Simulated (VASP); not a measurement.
# Al24H3NO36 in VASP: single point with PBE+D3(BJ)

Aim: the single point of Al24H3NO36 with PBE+D3(BJ).

Everything below comes from runs of VASP 6.6.1. Logs are shortened: lines on timing, memory, paths and dates and some standing lists are left out, and cuts for length are marked.

### 1 The cell of the first run

The cell holds a slab with vacuum, 64 atoms: a = 9.518 Å, b = 9.518 Å, c = 21.506 Å, α = 90.00°, β = 90.00°, γ = 120.00°.

### 2 Single point, PBE+D3(BJ)

INCAR

```
PREC     = Accurate       # precision mode
ENCUT    = 520            # plane-wave cutoff, eV
EDIFF    = 1E-6           # SCF threshold, eV
ISMEAR   = 0              # smearing method
SIGMA    = 0.03           # smearing width, eV
LREAL    = Auto         
LASPH    = T              # aspherical terms in the spheres
NELM     = 120            # most SCF steps
ALGO     = Normal         # electronic algorithm
ISIF     = 2              # what is computed and relaxed
LWAVE    = F              # write WAVECAR
LCHARG   = F              # write CHGCAR
GGA      = PE             # functional
IVDW     = 12             # dispersion correction
NBANDS   = 186            # bands
GGA_COMPAT= F            
NELMDL   = -8
```

KPOINTS

```
regular mesh
0
Gamma
  1 1 1
```

POSCAR

```
Al24H3NO36
1.0
    9.5180000000      0.0000000000      0.0000000000
   -4.7590000000      8.2428300000      0.0000000000
    0.0000000000      0.0000000000     21.5063460000
Al O N H
24 36 1 3
Direct
    0.0000000000      0.0000000000      0.2169200000
    0.3363632265      0.1646241083      0.3004428325
   -0.0053369300     -0.0027896974      0.3520695519
    0.3333330000      0.1666670000      0.1162450000
    0.1666670000      0.3333330000      0.1941760000
    0.1658741411      0.3372564535      0.3161221334
    0.0000000000      0.5000000000      0.2169200000
    0.3341704535      0.6651895603      0.3056850221
   -0.0025260924      0.5006444552      0.3628814765
    0.3333330000      0.6666670000      0.1162450000
    0.1666670000      0.8333330000      0.1941760000
    0.1658130004      0.8332923065      0.3180777515
    0.5000000000      0.0000000000      0.2169200000
    0.8320745753      0.1678413480      0.3059378751
    0.5006236865      0.0006181666      0.3630880705
    0.8333330000      0.1666670000      0.1162450000
    0.6666670000      0.3333330000      0.1941760000
    0.6634850286      0.3354883464      0.3174307646
    0.5000000000      0.5000000000      0.2169200000
    0.8266214537      0.6633705612      0.3053629394
    0.5172330858      0.5191612994      0.3922817370
    0.8333330000      0.6666670000      0.1162450000
    0.6666670000      0.8333330000      0.1941760000
    0.6619231020      0.8283801767      0.3173203830
    0.1531200000      0.0000000000      0.1552100000
    0.0000000000      0.1531200000      0.1552100000
    0.3468800000      0.3468800000      0.1552100000
    0.4913801229      0.1742062545      0.3580187698
    0.3322995757      0.3286122976      0.3618122770
    0.1812732389      0.0117639282      0.3574627330
    0.0098223937      0.3343129375      0.2581509115
    0.1660035354      0.1765307294      0.2592129057
    0.3202806029      0.4847419672      0.2581801639
    0.1531200000      0.5000000000      0.1552100000
    0.0000000000      0.6531200000      0.1552100000
    0.3468800000      0.8468800000      0.1552100000
    0.4921524169      0.6694613503      0.3569931692
    0.3245914932      0.8207509892      0.3590657873
    0.1779863374      0.5049553969      0.3592404301
    0.0100523286      0.8373981762      0.2599614842
    0.1642979205      0.6765639525      0.2586103028
    0.3219919385      0.9867863993      0.2572490059
    0.6531200000      0.0000000000      0.1552100000
    0.5000000000      0.1531200000      0.1552100000
    0.8468800000      0.3468800000      0.1552100000
    0.9989164942      0.1780287778      0.3588696427
    0.8218795382      0.3199676880      0.3591704312
    0.6800777446      0.0041171299      0.3589052379
    0.5096492756      0.3320485629      0.2566476596
    0.6641746519      0.1758706287      0.2585491304
    0.8228328449      0.4887026506      0.2581218830
    0.6531200000      0.5000000000      0.1552100000
    0.5000000000      0.6531200000      0.1552100000
    0.8468800000      0.8468800000      0.1552100000
    0.9933795707      0.6764504935      0.3592493538
    0.8202263041      0.8165518771      0.3591582207
    0.6736184618      0.5045007833      0.3568241540
    0.5112641078      0.8353419724      0.2581100794
    0.6666157499      0.6799636688      0.2558568831
    0.8283429308      0.9913857724      0.2603233093
    0.4932672296      0.4877771742      0.4755784141
    0.2922352060      0.2584419369      0.3983697628
    0.4466742386      0.5443542440      0.5013765879
    0.5812730558      0.4836436255      0.5008727046
```

Potentials or basis: VASP PAW PBE potentials, release 64 (Al, O, N, H).

Launch:

```
> cat potpaw_PBE.64/Al/POTCAR potpaw_PBE.64/O/POTCAR potpaw_PBE.64/N/POTCAR potpaw_PBE.64/H/POTCAR > POTCAR
> mpirun -np 1 vasp_gam > vasp.out
```

OUTCAR:

```text
PREC = Accurate
   ENCUT = 520
   EDIFF = 1E-6
   ISMEAR = 0
   LREAL = Auto
   LASPH = T
   NELM = 120
   ISIF = 2
   GGA = PE
   IVDW = 12
   NELMDL = -8
 IVDW          = 12

 ion  position               nearest neighbor table
   1  0.000  0.000  0.217-  40 1.85  60 1.85  32 1.87  25 1.97  54 1.97  26 1.97  23 2.79   5 2.79
                            11 2.79   3 2.91   2 3.30  20 3.36
   2  0.336  0.165  0.300-  42 1.87  49 1.88  28 1.89  32 1.90  30 1.91  29 2.06  18 2.72  12 2.76
                             6 2.85  15 3.02   3 3.03  13 3.25  19 3.30   1 3.30
   3  0.995  0.997  0.352-  56 1.70  46 1.71  30 1.72  60 2.51  40 2.55  32 2.60  24 2.84  12 2.86
                             1 2.91   6 2.91  14 2.92  20 2.93   2 3.03
   4  0.333  0.167  0.116-  27 1.85  25 1.85  44 1.85   5 3.22  17 3.22  11 3.22
   5  0.167  0.333  0.194-  27 1.85  26 1.85  34 1.85  33 2.00  31 2.03  32 2.04   6 2.62  19 2.79
                             1 2.79   7 2.79   4 3.22  16 3.22  10 3.22
   6  0.166  0.337  0.316-  39 1.80  46 1.81  29 1.90  33 1.90  31 1.93  32 1.96   5 2.62   8 2.71
                            14 2.76   2 2.85   3 2.91   9 2.91  21 3.33
   7  0.000  0.500  0.217-  31 1.85  41 1.86  51 1.86  34 1.97  45 1.97  35 1.97  17 2.79  11 2.79
                             5 2.79   9 3.14  14 3.34   8 3.35
   8  0.334  0.665  0.306-  37 1.85  39 1.90  38 1.91  58 1.94  33 1.95  41 1.96   6 2.71  24 2.71
                            12 2.79  15 3.03   9 3.04  21 3.30  19 3.33   7 3.35  13 3.36
   9  0.997  0.501  0.363-  55 1.69  47 1.70  39 1.70  12 2.91   6 2.91  18 2.92  14 3.00  20 3.02
                             8 3.04   7 3.14
  10  0.333  0.667  0.116-  36 1.85  34 1.85  53 1.85  11 3.22  23 3.22   5 3.22
  11  0.167  0.833  0.194-  36 1.85  35 1.85  25 1.85  42 2.00  41 2.03  40 2.07  12 2.66  13 2.79
                             7 2.79   1 2.79  10 3.22  22 3.22   4 3.22
  12  0.166  0.833  0.318-  38 1.80  55 1.80  30 1.84  40 1.95  41 1.96  42 1.97  11 2.66   2 2.76
                             8 2.79  20 2.81   3 2.86   9 2.91  15 2.92
  13  0.500  0.000  0.217-  58 1.85  42 1.85  50 1.85  43 1.97  36 1.97  44 1.97  11 2.79  17 2.79
                            23 2.79  15 3.14   2 3.25  14 3.34   8 3.36
  14  0.832  0.168  0.306-  47 1.89  48 1.89  46 1.92  50 1.93  60 1.93  31 1.94   6 2.76  18 2.78
                            24 2.81   3 2.92  15 3.00   9 3.00  13 3.34   7 3.34
  15  0.501  0.001  0.363-  48 1.69  38 1.70  28 1.70  24 2.92  12 2.92  18 2.93  14 3.00   2 3.02
                             8 3.03  13 3.14
  16  0.833  0.167  0.116-  45 1.85  43 1.85  26 1.85  17 3.22   5 3.22  23 3.22
  17  0.667  0.333  0.194-  45 1.85  44 1.85  52 1.85  49 2.01  51 2.02  50 2.03  18 2.65   7 2.79
                            13 2.79  19 2.79  16 3.22   4 3.22  22 3.22
  18  0.663  0.335  0.317-  57 1.78  28 1.81  47 1.82  49 1.95  51 1.96  50 1.98  17 2.65  20 2.72
[... 38 lines left out ...]
  51  0.823  0.489  0.258-   7 1.86  20 1.93  18 1.96  17 2.02
  52  0.653  0.500  0.155-  22 1.85  17 1.85  19 1.97
  53  0.500  0.653  0.155-  10 1.85  23 1.85  19 1.97
  54  0.847  0.847  0.155-  22 1.85  23 1.85   1 1.97
  55  0.993  0.676  0.359-   9 1.69  12 1.80  20 1.92
  56  0.820  0.817  0.359-   3 1.70  24 1.81  20 1.89
[... 262 lines left out ...]
   IALGO  =     38    algorithm
   IMIX   =      4    mixing-type and parameters
     AMIX     =   0.40;   BMIX     =  1.00
     AMIX_MAG =   1.60;   BMIX_MAG =  1.00
  volume/ion in A,a.u.               =      26.36       177.91
  Fermi-wavevector in a.u.,A,eV,Ry     =   0.916451  1.731841 11.427290  0.839882
  Thomas-Fermi vector in A             =   2.041308
   LORBIT       =      0    0 simple, 1 ext, 2 COOP (PROOUT), +10 PAW based schemes
   GGA     = PE    functional components
   LHFCALC =     F    Hartree Fock is set to
   AEXX    =    0.0000 exact exchange contribution
   IVDW    =    12    specifies the selected vdW correction
   LEPSILON=     F    determine dielectric tensor
   LRPA    =     F    only Hartree local field effects (RPA)
 non-spin polarized calculation
 Gauss-broadening in eV      SIGMA  =   0.03
  energy-cutoff  :      520.00
  volume of cell :     1687.29
 maximum number of plane-waves:     22759
 NGX is ok and might be reduce to    70
   NGX = 35   NGY = 35   NGZ = 79

 number of electron     295.9999985 magnetization

 Free energy of the ion-electron system (eV)
  ---------------------------------------------------
  ext. energy  EPLUGINS =         0.00000000
  ---------------------------------------------------
  free energy    TOTEN  =      -443.89224010 eV

  energy without entropy =     -443.89203804  energy(sigma->0) =     -443.89213907

 E-fermi :  -0.7253     XC(G=0):  -4.5137

 val. band max:       -0.7932391842   @ k =   0.0000   0.0000   0.0000
 cond. band min:      -0.6574590173   @ k =   0.0000   0.0000   0.0000
 fundamental gap:      0.1357801669
 Fermi energy:        -0.7253491007

 k-point     1 :       0.0000    0.0000    0.0000
  band No.  band energies     occupation
      1     -21.2761      2.00000
      2     -20.4656      2.00000
      3     -19.7539      2.00000
      4     -19.7092      2.00000
      5     -19.6484      2.00000
      6     -19.4538      2.00000
[... 152 lines left out ...]
    159       4.1076      0.00000
    160       4.4509      0.00000
 [bands above 160 left out]

------------------------ aborting loop because EDIFF is reached ----------------------------------------

 Edisp (eV)   -9.93300

 E8    (eV) :    -3.8752

  FORCE on cell =-STRESS in cart. coord.  units (eV):
  Direction    XX          YY          ZZ          XY          YZ          ZX
  --------------------------------------------------------------------------------------
  -------------------------------------------------------------------------------------
  Total      23.22988    24.84879   -37.00017     0.39326    -0.00898    -0.02345
  in kB      22.05814    23.59539   -35.13384     0.37343    -0.00853    -0.02226
  external pressure =        3.51 kB  Pullay stress =        0.00 kB

 VOLUME and BASIS-vectors are now :
 -----------------------------------------------------------------------------
  energy-cutoff  :      520.00
  volume of cell :     1687.29
      direct lattice vectors                 reciprocal lattice vectors
     9.518000000  0.000000000  0.000000000     0.105064089  0.060658779  0.000000000
    -4.759000000  8.242830000  0.000000000     0.000000000  0.121317557  0.000000000
     0.000000000  0.000000000 21.506346000     0.000000000  0.000000000  0.046497903

 POSITION                                       TOTAL-FORCE (eV/Angst)
 -----------------------------------------------------------------------------------
      0.00000      0.00000      4.66516        -0.054653      0.005751     -2.796180
      2.41806      1.35697      6.46143        -0.000829      0.017572      0.008527
      4.72148      8.21983      7.57173        -0.003739     -0.004312      0.025264
      2.37950      1.37381      2.50001         0.051714      0.036277      6.510295
      0.00000      2.74761      4.17602        -0.061663      0.175422     -0.728853
     -0.02621      2.77995      6.79863         0.029298      0.009320      0.012594
[... 56 lines left out ...]
      1.66086      4.48702     10.78278        -0.010149     -0.006260     -0.005585
      3.23090      3.98659     10.77194         0.020537     -0.013002      0.000684
 -----------------------------------------------------------------------------------
    total drift:                               -0.022454      0.009516     -0.049874

  FREE ENERGIE OF THE ION-ELECTRON SYSTEM (eV)
  ---------------------------------------------------
  free  energy   TOTEN  =      -453.8252402801 eV

  energy  without entropy=     -453.8250382224  energy(sigma->0) =     -453.82513925
```

Wall time 26 min (1 thread of Oxide Virtual Turin-like, shared host); peak memory 1.6 GiB.

What came out:

```
Free energy                : -453.8252 eV
Largest force              : 6.555 eV/Å
Dispersion energy per atom : -0.155 eV
```

Forces on the atoms (eV/Å):
```
Al  -0.055  0.006 -2.796
Al  -0.001  0.018  0.009
Al  -0.004 -0.004  0.025
Al   0.052  0.036  6.510
Al  -0.062  0.175 -0.729
Al   0.029  0.009  0.013
Al  -0.075  0.056 -2.256
Al   0.003 -0.004  0.010
Al  -0.001 -0.002  0.037
Al   0.014 -0.005  6.555
Al   0.110 -0.096 -0.575
Al   0.000  0.003  0.011
Al   0.122 -0.045 -2.387
Al   0.002  0.002  0.009
Al   0.001  0.005  0.037
Al  -0.012  0.030  6.544
Al  -0.008 -0.007 -0.524
Al   0.000 -0.003  0.007
Al  -0.046  0.144 -1.742
Al   0.000 -0.002  0.004
Al  -0.006 -0.017  0.004
Al  -0.061 -0.026  6.535
Al   0.038 -0.224 -0.537
Al  -0.002  0.007  0.005
O    1.823  0.470 -1.108
O   -1.307  1.373 -1.107
O   -0.562 -1.969 -1.265
O   -0.014  0.021 -0.010
O    0.005  0.058 -0.072
O    0.017  0.009 -0.012
O    0.000 -0.004  0.006
O   -0.003 -0.003  0.000
O   -0.001  0.003 -0.001
O    1.856  0.488 -1.232
O   -1.372  1.469 -1.143
O   -0.523 -1.907 -1.268
O   -0.011 -0.006 -0.006
O   -0.014 -0.026 -0.017
O    0.018  0.004 -0.012
O    0.002 -0.005  0.007
O    0.001  0.005  0.007
O   -0.003 -0.006  0.002
O    1.974  0.486 -1.139
O   -1.383  1.331 -1.303
O   -0.510 -1.909 -1.244
O   -0.010  0.020 -0.008
O   -0.017 -0.024 -0.018
O    0.032  0.000 -0.017
O    0.007  0.003 -0.003
O    0.001  0.005  0.007
O    0.001 -0.001  0.003
O    1.936  0.505 -1.327
O   -1.481  1.370 -1.338
O   -0.463 -1.758 -1.226
O   -0.018  0.022 -0.015
O   -0.011 -0.022 -0.009
O   -0.008  0.002 -0.006
O    0.005  0.000  0.005
O    0.003  0.004  0.002
O   -0.004 -0.003  0.006
N   -0.011  0.024  0.010
H   -0.003 -0.063  0.084
H   -0.010 -0.006 -0.006
H    0.021 -0.013  0.001
```

Caveat: the k points lie up to 0.76 Å⁻¹ apart; there is no dipole correction, which matters where the two faces differ.
